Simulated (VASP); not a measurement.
# CdI2 (P-3m1) in VASP: settings compared

The runs below take CdI2 through single point, with PBE, PBEsol.

All numbers are computed with VASP 6.6.1; they aren't measurements. Logs are shortened: lines on timing, memory, paths and dates and some standing lists are left out, and cuts for length are marked.

**1. The cell of the first run**

The structure is trigonal, space group P-3m1 (No. 164). Conventional cell: a = 4.327 Å, b = 4.327 Å, c = 6.994 Å, α = 90.00°, β = 90.00°, γ = 120.00°. I (site symmetry 3m) has 3 Cd at 3.05 Å within 4.0 Å. Within 4.0 Å of Cd (site symmetry -3m) lie 6 I at 3.05 Å.

**2. Single point, PBE (volume scaled by 1.06)**

INCAR

```
SYSTEM = CdI2
PREC = Accurate
ENCUT = 500
EDIFF = 1E-6
ISMEAR = -1
SIGMA = 0.05
LREAL = .FALSE.
LASPH = .TRUE.
NELM = 120
ALGO = Normal
ISIF = 2
LWAVE = .FALSE.
LCHARG = .FALSE.
GGA = PE
NBANDS = 20
GGA_COMPAT = .FALSE.
```

KPOINTS

```
regular mesh
0
G
  7 7 4
  0 0 0
```

POSCAR

```
CdI2
1.0
    4.3272368184      0.0000000000      0.0000000000
   -2.1636184092      3.7474970129      0.0000000000
    0.0000000000      0.0000000000      6.9935243490
I Cd
2 1
Direct
    0.6666666667      0.3333333333      0.7508000000
    0.3333333333      0.6666666667      0.2492000000
    0.0000000000      0.0000000000      0.0000000000
```

Potentials or basis: VASP PAW PBE potentials, release 64 (I, Cd).

Started as:

```sh
> cat potpaw_PBE.64/I/POTCAR potpaw_PBE.64/Cd/POTCAR > POTCAR
> mpirun -np 1 vasp_std > vasp.out
```

OUTCAR:

```text
SYSTEM = CdI2
   PREC = Accurate
   ENCUT = 500
   EDIFF = 1E-6
   ISMEAR = -1
   LREAL = .FALSE.
   LASPH = .TRUE.
   NELM = 120
   ISIF = 2
   GGA = PE

 ion  position               nearest neighbor table
   1  0.667  0.333  0.751-   3 3.05   3 3.05   3 3.05
   2  0.333  0.667  0.249-   3 3.05   3 3.05   3 3.05
   3  0.000  0.000  0.000-   1 3.05   2 3.05   2 3.05   1 3.05   1 3.05   2 3.05

  LATTYP: Found a hexagonal cell.
 ALAT       =     4.3272368184
 C/A-ratio  =     1.6161639962

  Lattice vectors:

 A1 = (   4.3272368184,   0.0000000000,   0.0000000000)
 A2 = (  -2.1636184092,   3.7474970129,   0.0000000000)
 A3 = (   0.0000000000,   0.0000000000,   6.9935243490)

Analysis of symmetry for initial positions (statically):
=====================================================================
 Subroutine PRICEL returns:
 Original cell was already a primitive cell.

 Routine SETGRP: Setting up the symmetry group for a
 hexagonal supercell.

 Subroutine GETGRP returns: Found 12 space group operations
 (whereof 12 operations were pure point group operations)
 out of a pool of 24 trial point group operations.

The static configuration has the point symmetry D_3d.

Analysis of symmetry for dynamics (positions and initial velocities):
=====================================================================
 Subroutine PRICEL returns:
 Original cell was already a primitive cell.

 Routine SETGRP: Setting up the symmetry group for a
 hexagonal supercell.

 Subroutine GETGRP returns: Found 12 space group operations
 (whereof 12 operations were pure point group operations)
 out of a pool of 24 trial point group operations.

The dynamic configuration has the point symmetry D_3d.

 Subroutine INISYM returns: Found 12 space group operations
 (whereof 12 operations are pure point group operations),
 and found     1 'primitive' translations

----------------------------------------------------------------------------------------

                                     Primitive cell

  volume of cell :     113.4091

  direct lattice vectors                    reciprocal lattice vectors
     4.327236818  0.000000000  0.000000000     0.231094355  0.133422388  0.000000000
    -2.163618409  3.747497013  0.000000000     0.000000000  0.266844776  0.000000000
     0.000000000  0.000000000  6.993524349     0.000000000  0.000000000  0.142989421

  length of vectors
     4.327236818  4.327236818  6.993524349     0.266844776  0.266844776  0.142989421

  position of ions in fractional coordinates (direct lattice)
     0.666666667  0.333333333  0.750800000
     0.333333333  0.666666667  0.249200000
     0.000000000  0.000000000  0.000000000

  ion indices of the primitive-cell ions
   primitive index   ion index
                 1           1
                 2           2
                 3           3

----------------------------------------------------------------------------------------

 KPOINTS: regular mesh

Automatic generation of k-mesh.
 Grid dimensions read from file:
 generate k-points for:    7    7    4

 Generating k-lattice:

  Cartesian coordinates                     Fractional coordinates (reciprocal lattice)
     0.033013479  0.019060341  0.000000000     0.142857143  0.000000000  0.000000000
     0.000000000  0.038120682  0.000000000     0.000000000  0.142857143  0.000000000
     0.000000000  0.000000000  0.035747355     0.000000000  0.000000000  0.250000000

  Length of vectors
     0.038120682  0.038120682  0.035747355

  Shift w.r.t. Gamma in fractional coordinates (k-lattice)
     0.000000000  0.000000000  0.000000000

 Subroutine IBZKPT returns following result:
 ===========================================

 Found     28 irreducible k-points:

 Following reciprocal coordinates:
            Coordinates               Weight
  0.000000  0.000000  0.000000      1.000000
  0.142857  0.000000  0.000000      6.000000
  0.285714 -0.000000  0.000000      6.000000
  0.428571  0.000000  0.000000      6.000000
  0.142857  0.142857  0.000000      6.000000
  0.285714  0.142857  0.000000     12.000000
[... 16 lines left out ...]
  0.285714 -0.000000  0.500000      6.000000
  0.428571  0.000000  0.500000      6.000000
 [... further k-points ...]
   k-points           NKPTS =     28   k-points in BZ     NKDIM =     28   number of bands    NBANDS=     20
   number of dos      NEDOS =    301   number of ions     NIONS =      3
   total plane-waves  NPLWV =  55296
   dimension x,y,z NGX =    32 NGY =   32 NGZ =   54
   dimension x,y,z NGXF=    64 NGYF=   64 NGZF=  108
   ions per type =               2   1
   NGX,Y,Z   is equivalent  to a cutoff of  12.29, 12.29, 12.84 a.u.
   NGXF,Y,Z  is equivalent  to a cutoff of  24.59, 24.59, 25.67 a.u.
 SYSTEM =  CdI2
   PREC   = accura    normal or accurate (medium, high low for compatibility)
   ISTART =      0    job   : 0-new  1-cont  2-samecut
   ICHARG =      2    charge: 1-file 2-atom 10-const
   ISPIN  =      1    spin polarized calculation?
   LNONCOLLINEAR =      F non collinear calculations
   LSORBIT =      F    spin-orbit coupling
   LASPH  =      T    aspherical Exc in radial PAW
   ENCUT  =  500.0 eV  36.75 Ry    6.06 a.u.   7.89  7.89 12.75*2*pi/ulx,y,z
   NELM   =    120;   NELMIN=  2; NELMDL= -5     # of ELM steps
   EDIFF  = 0.1E-05   stopping-criterion for ELM
   LREAL  =      F    real-space projection
   EDIFFG = 0.1E-04   stopping-criterion for IOM
   NSW    =      0    number of steps for IOM
   IBRION =     -1    ionic relax: 0-MD 1-quasi-New 2-CG
   NFREE  =      0    steps in history (QN), initial steepest desc. (CG)
   ISIF   =      2    stress and relaxation
   ISYM   =      2    0-nonsym 1-usesym 2-fastsym
   POTIM  = 0.5000    time-step for ionic-motion
   TEBEG  =    0.0;   TEEND  =   0.0 temperature during run
   PSTRESS=    0.0 pullay stress
   NELECT =      26.0000    total number of electrons
   NUPDOWN=      -1.0000    fix difference up-down
   EMIN   =  10.00;   EMAX   =-10.00  energy-range for DOS
   EFERMI =   0.00;   METHOD = LEGACY
   ISMEAR =    -1;   SIGMA  =   0.05  broadening in eV -4-tet -1-fermi 0-gaus
   EFERMI_NEDOS =   21; number of points for ismear=-14 and -15
   IALGO  =     38    algorithm
   IMIX   =      4    mixing-type and parameters
     AMIX     =   0.40;   BMIX     =  1.00
     AMIX_MAG =   1.60;   BMIX_MAG =  1.00
  volume/ion in A,a.u.               =      37.80       255.11
  Fermi-wavevector in a.u.,A,eV,Ry     =   1.001959  1.893428 13.659185  1.003922
  Thomas-Fermi vector in A             =   2.134415
   LORBIT       =      0    0 simple, 1 ext, 2 COOP (PROOUT), +10 PAW based schemes
   GGA     = PE    functional components
   LHFCALC =     F    Hartree Fock is set to
   AEXX    =    0.0000 exact exchange contribution
   IVDW    =     0    specifies the selected vdW correction
   LEPSILON=     F    determine dielectric tensor
   LRPA    =     F    only Hartree local field effects (RPA)
 non-spin polarized calculation
  energy-cutoff  :      500.00
  volume of cell :      113.41
 maximum number of plane-waves:      2900
   NGX = 15   NGY = 15   NGZ = 25

 number of electron      26.0000004 magnetization

 Free energy of the ion-electron system (eV)
  ---------------------------------------------------
  ext. energy  EPLUGINS =         0.00000000
  ---------------------------------------------------
  free energy    TOTEN  =        -5.52393053 eV

  energy without entropy =       -5.52393053  energy(sigma->0) =       -5.52393053

 E-fermi :   2.6042     XC(G=0):  -8.3119

 val. band max:        1.4752194218   @ k =   0.1429   0.0000   0.2500
 cond. band min:       3.7696656617   @ k =   0.0000   0.0000   0.0000
 fundamental gap:      2.2944462399
 Fermi energy:         2.6041662849

 k-point     1 :       0.0000    0.0000    0.0000
  band No.  band energies     occupation
      1     -10.3788      2.00000
      2      -9.7763      2.00000
      3      -6.0045      2.00000
      4      -6.0045      2.00000
      5      -5.9028      2.00000
      6      -5.8388      2.00000
[... 12 lines left out ...]
     19      10.3338      0.00000
     20      10.5982      0.00000

 k-point     2 :       0.1429    0.0000    0.0000
  band No.  band energies     occupation
      1     -10.2929      2.00000
      2      -9.7639      2.00000
      3      -5.9923      2.00000
      4      -5.9636      2.00000
      5      -5.8863      2.00000
      6      -5.8423      2.00000
[... 12 lines left out ...]
     19       9.8315      0.00000
     20      10.4619      0.00000

 k-point     3 :       0.2857   -0.0000    0.0000
  band No.  band energies     occupation
      1     -10.0799      2.00000
      2      -9.7420      2.00000
      3      -5.9754      2.00000
      4      -5.9069      2.00000
      5      -5.8451      2.00000
      6      -5.8177      2.00000
[... 12 lines left out ...]
     19       9.6218      0.00000
     20      10.4589      0.00000

 k-point     4 :       0.4286    0.0000    0.0000
  band No.  band energies     occupation
      1      -9.8635      2.00000
      2      -9.7533      2.00000
      3      -5.9722      2.00000
      4      -5.9100      2.00000
      5      -5.8305      2.00000
      6      -5.7911      2.00000
[... 12 lines left out ...]
     19      10.3421      0.00000
     20      10.9711      0.00000

 k-point     5 :       0.1429    0.1429    0.0000
  band No.  band energies     occupation
      1     -10.1432      2.00000
      2      -9.7460      2.00000
      3      -5.9763      2.00000
      4      -5.9043      2.00000
      5      -5.8645      2.00000
      6      -5.8351      2.00000
[... 12 lines left out ...]
     19       8.9709      0.00000
     20      10.8484      0.00000

 k-point     6 :       0.2857    0.1429    0.0000
  band No.  band energies     occupation
      1      -9.9296      2.00000
      2      -9.7346      2.00000
      3      -5.9558      2.00000
      4      -5.8890      2.00000
      5      -5.8377      2.00000
      6      -5.8042      2.00000
[... 12 lines left out ...]
     19       9.4483      0.00000
     20      10.6623      0.00000

 k-point     7 :       0.4286    0.1429    0.0000
  band No.  band energies     occupation
      1      -9.7901      2.00000
      2      -9.7671      2.00000
      3      -5.9440      2.00000
      4      -5.8946      2.00000
      5      -5.8266      2.00000
      6      -5.7968      2.00000
[... 12 lines left out ...]
     19      10.1862      0.00000
     20      10.9034      0.00000
[... 277 lines left out ...]
 k-point    20 :       0.2857    0.2857    0.2500
  band No.  band energies     occupation
      1      -9.7846      2.00000
      2      -9.7450      2.00000
      3      -5.8951      2.00000
      4      -5.8672      2.00000
      5      -5.8291      2.00000
      6      -5.7995      2.00000
[... 12 lines left out ...]
     19       9.6941      0.00000
     20      10.4907      0.00000

 k-point    21 :       0.0000    0.0000    0.5000
  band No.  band energies     occupation
      1     -10.2285      2.00000
      2      -9.9633      2.00000
      3      -6.0043      2.00000
      4      -6.0043      2.00000
      5      -5.8959      2.00000
      6      -5.8389      2.00000
[... 12 lines left out ...]
     19       9.8730      0.00000
     20      10.0215      0.00000

 k-point    22 :       0.1429    0.0000    0.5000
  band No.  band energies     occupation
      1     -10.1512      2.00000
      2      -9.9331      2.00000
      3      -5.9923      2.00000
      4      -5.9717      2.00000
      5      -5.8812      2.00000
      6      -5.8429      2.00000
[... 12 lines left out ...]
     19       9.4278      0.00000
     20      10.1849      0.00000

 k-point    23 :       0.2857   -0.0000    0.5000
  band No.  band energies     occupation
      1      -9.9707      2.00000
      2      -9.8601      2.00000
      3      -5.9759      2.00000
      4      -5.9130      2.00000
      5      -5.8422      2.00000
      6      -5.8256      2.00000
[... 12 lines left out ...]
     19       9.8166      0.00000
     20      10.3263      0.00000

 k-point    24 :       0.4286    0.0000    0.5000
  band No.  band energies     occupation
      1      -9.8472      2.00000
      2      -9.7655      2.00000
      3      -5.9732      2.00000
      4      -5.9131      2.00000
      5      -5.8265      2.00000
      6      -5.7911      2.00000
[... 12 lines left out ...]
     19      10.8333      0.00000
     20      10.9686      0.00000

 [... further k-points ...]
[... 5 lines left out ...]
  --------------------------------------------------------------------------------------
  -------------------------------------------------------------------------------------
  Total       -0.0073289     -0.0073289      0.0449782      0.0000000      0.0000000      0.0000000
  in kB       -0.1035388     -0.1035388      0.6354251      0.0000000      0.0000000      0.0000000
  external PRESSURE =       0.1427825 kB  Pullay stress =       0.0000000 kB

 VOLUME and BASIS-vectors are now :
 -----------------------------------------------------------------------------
  energy-cutoff  :      500.00
  volume of cell :      113.41
      direct lattice vectors                 reciprocal lattice vectors
     4.327236818  0.000000000  0.000000000     0.231094355  0.133422388  0.000000000
    -2.163618409  3.747497013  0.000000000     0.000000000  0.266844776  0.000000000
     0.000000000  0.000000000  6.993524349     0.000000000  0.000000000  0.142989421

 POSITION                                       TOTAL-FORCE (eV/Angst)
 -----------------------------------------------------------------------------------
      2.16362      1.24917      5.25074         0.000000      0.000000      0.158149
     -0.00000      2.49833      1.74279        -0.000000      0.000000     -0.158149
      0.00000      0.00000      0.00000         0.000000      0.000000      0.000000
 -----------------------------------------------------------------------------------
    total drift:                                0.000000     -0.000000      0.000000

  FREE ENERGIE OF THE ION-ELECTRON SYSTEM (eV)
  ---------------------------------------------------
  free  energy   TOTEN  =        -5.5239305324 eV

  energy  without entropy=       -5.5239305324  energy(sigma->0) =       -5.52393053
```

It took 18 s on 1 thread of Intel Xeon 6975P-C (Granite Rapids), shared host; peak memory 0.25 GiB.

What came out:

| Property | Result |
| --- | --- |
| Free energy | -5.5239 eV |
| Pressure | 0.0 GPa |
| Largest force | 0.158 eV/Å |
| Band gap on the k mesh | 2.29 eV, indirect (least direct gap 2.40 eV) |

Forces in eV/Å, atoms in the order of the input:
```
I    0.000  0.000  0.158
I    0.000  0.000 -0.158
Cd   0.000  0.000  0.000
```

Levels at points of the mesh, in eV from the valence-band top:
```tsv
k point	band 11	band 12	band 13	band 14	band 15	band 16
(0.00, 0.00, 0.00)	-0.15	-0.15	-0.10	2.29	4.50	6.31
(0.00, 0.00, 0.50)	-0.37	-0.02	-0.02	3.34	4.49	6.12
```

Caveat: spin-orbit coupling is left out, which moves the levels of the heavy elements; this functional lacks dispersion, which binds the layers, so the pressure and a relaxed spacing across them are unreliable. A k mesh can miss the band edges.

**3. Single point, PBEsol (volume scaled by 1.04)**

INCAR

```
  ALGO = Normal
  EDIFF = 1E-6
  ENCUT = 500
  GGA = PS
  GGA_COMPAT = False
  ISIF = 2
  ISMEAR = -1
  LASPH = True
  LCHARG = False
  LREAL = False
  LWAVE = False
  NBANDS = 20
  NELM = 120
  PREC = Accurate
  SIGMA = 0.05
```

KPOINTS

```
k-points
0
Gamma
  7 7 4
```

POSCAR

```
CdI2
1.0
    4.2998485098      0.0000000000      0.0000000000
   -2.1499242549      3.7237780420      0.0000000000
    0.0000000000      0.0000000000      6.9492603508
I Cd
2 1
Direct
    0.6666666667      0.3333333333      0.7508000000
    0.3333333333      0.6666666667      0.2492000000
    0.0000000000      0.0000000000      0.0000000000
```

Potentials or basis: VASP PAW PBE potentials, release 64 (I, Cd).

Started as:

```sh
> cat potpaw_PBE.64/I/POTCAR potpaw_PBE.64/Cd/POTCAR > POTCAR
> mpirun -np 1 vasp_std > vasp.out
```

It took 39 s on 1 thread of Intel Xeon Platinum 8259CL at 2.50GHz (Skylake/Cascade Lake), shared host; peak memory 0.25 GiB.

Results (log left out):

```yaml
Free_energy: -6.3512 eV
Pressure: -1.5 GPa
Largest_force: 0.272 eV/Å
Band_gap_on_the_k_mesh: 2.24 eV, indirect (least direct gap 2.36 eV)
```

Forces in eV/Å, atoms in the order of the input:
```
I    0.000  0.000  0.272
I    0.000  0.000 -0.272
Cd   0.000  0.000  0.000
```

Stress tensor (GPa, compression positive):
```
-1.53  0.00  0.00
 0.00 -1.53  0.00
 0.00  0.00 -1.33
```

Levels at points of the mesh, in eV from the valence-band top:
```
           k point  band 9  band 10  band 11  band 12  band 13  band 14  band 15  band 16  band 17  band 18
(0.00, 0.00, 0.00)   -0.28    -0.28    -0.15    -0.15    -0.12     2.24     4.35     6.24     6.24     8.24
(0.00, 0.00, 0.50)   -1.49    -0.40    -0.40    -0.02    -0.02     3.35     4.35     6.04     6.04     7.67
```

Caveat: the PAW data sets were made with another functional, which shifts forces and pressure a little; spin-orbit coupling is left out, which moves the levels of the heavy elements; this functional lacks dispersion, which binds the layers, so the pressure and a relaxed spacing across them are unreliable. A k mesh can miss the band edges.
